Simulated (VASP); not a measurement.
The system is Li3GeN.

```
Li Ge N
1.0
     3.86561    0.00000    0.00000
     0.00000    3.86561    0.00000
     0.00000    0.00000    3.86561
Li Ge N
3 1 1
Direct
  0.00000 0.50000 0.50000
  0.50000 0.00000 0.50000
  0.50000 0.50000 0.00000
  0.50000 0.50000 0.50000
  0.00000 0.00000 0.00000
```

The cell was generated, and may not be a known phase.

| Property | Result |
| --- | --- |
| Program | VASP 6.6.1 |
| Task | relaxation of cell and atoms |
| Functional | PBE |
| Potentials or basis | VASP PAW PBE potentials, release 64 (Li_sv, Ge_d, N) |
| Cutoff | 750 eV |
| k mesh | 4 × 4 × 4 |
| Occupations | gaussian, width 0.2 eV |
| Spin | no spin polarisation |

At the start: pressure 32.7 GPa; volume 11.55 Å³/atom.

**Question.** Where does the relaxation end?

**Answer.** Over 5 steps the energy falls by 573.0 meV/atom and the volume is 20.62 Å³/atom (+78.5 %); space group Pm-3m (No. 221, to 0.1 Å) before and after.

Step by step:
| step | energy change (eV) | largest force (eV/Å) | pressure (GPa) | volume (Å³) |
| --- | --- | --- | --- | --- |
| 1 | 0.0000 | 0.0000 | 32.72 | 57.76 |
| 2 | -2.4187 | 0.0000 | 7.71 | 79.81 |
| 3 | -2.7939 | 0.0000 | 2.49 | 92.23 |
| 4 | -2.6836 | 0.0000 | -2.83 | 120.79 |
| 5 | -2.8648 | 0.0000 | -0.21 | 103.09 |

Final structure:
```cif
data_structure
_symmetry_space_group_name_H-M 'P 1'
_symmetry_Int_Tables_number 1
_cell_length_a 4.6889
_cell_length_b 4.6889
_cell_length_c 4.6889
_cell_angle_alpha 90.000
_cell_angle_beta 90.000
_cell_angle_gamma 90.000
_cell_volume 103.09
loop_
_atom_site_label
_atom_site_type_symbol
_atom_site_fract_x
_atom_site_fract_y
_atom_site_fract_z
_atom_site_occupancy
Li1 Li 0.00000 0.50000 0.50000 1
Li2 Li 0.50000 0.00000 0.50000 1
Li3 Li 0.50000 0.50000 0.00000 1
Ge1 Ge 0.50000 0.50000 0.50000 1
N1 N 0.00000 0.00000 0.00000 1
```

Caveat: the k points lie up to 0.34 Å⁻¹ apart in the final cell, too coarse for converged energies and pressures of a metal; the volume moved by over 15 % at a fixed basis, so the end points are rough.

The PBE cell relaxation behind this (5 atoms in its input) needed 1.8 min of wall time on one MPI rank of Intel Xeon 8481C. The command was `mpirun -np 1 vasp_std > vasp.out`. The host was shared with other jobs.
